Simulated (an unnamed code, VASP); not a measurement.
# One calculation of SiO2, two programs

```xyz
9
Lattice="5.0611 0.0000 0.0000 -2.5305 4.3830 0.0000 0.0000 0.0000 5.5405" Properties=species:S:1:pos:R:3 pbc="T T T"
Si   -1.2653    2.1915    3.6937
Si    1.2653    2.1915    1.8468
Si    2.5305    0.0000    0.0000
O     2.5305    2.5542    2.7703
O    -0.9467    3.4686    4.6171
O     0.9467    3.4686    0.9234
O     0.0000    1.8288    2.7703
O     3.4773    0.9144    4.6171
O     1.5838    0.9144    0.9234
```

Alike in both runs: task relaxation of cell and atoms; functional PBE; k mesh 6 × 6 × 4; occupations gaussian, width 0.02 eV; no spin polarisation.

```csv
,VASP,unnamed code
version,VASP 6.6.1,unnamed code
potentials or method,"VASP PAW PBE potentials, release 64 (Si, O)","scalar-relativistic, plane waves, PAW"
plane-wave cutoff (eV),600,420
valence electrons in the cell,48,48
```

```tsv
	VASP	unnamed code	unnamed code less VASP
gap on the k mesh at the Fermi level, each at its own relaxed structure (eV)	5.56	5.55	-0.006
relaxed volume (Å³/atom)	14.00	14.01	+0.009
relaxed length of the cell vector where the two differ most in proportion (Å)	5.103	5.105	+0.0023
```

Run times:

- unnamed code: 15 s of wall time on 4 threads of an Arm Neoverse V2, started by `dft run input.yaml --threads 4 --pin off --max-ram 10240MiB --backend cpu --events-out ev --progress --plain --runs-dir out`.

Each run was timed once on a shared host, so it is rough. The unnamed code's time covers its whole relaxation, of 7 steps. The unnamed code was a development build.
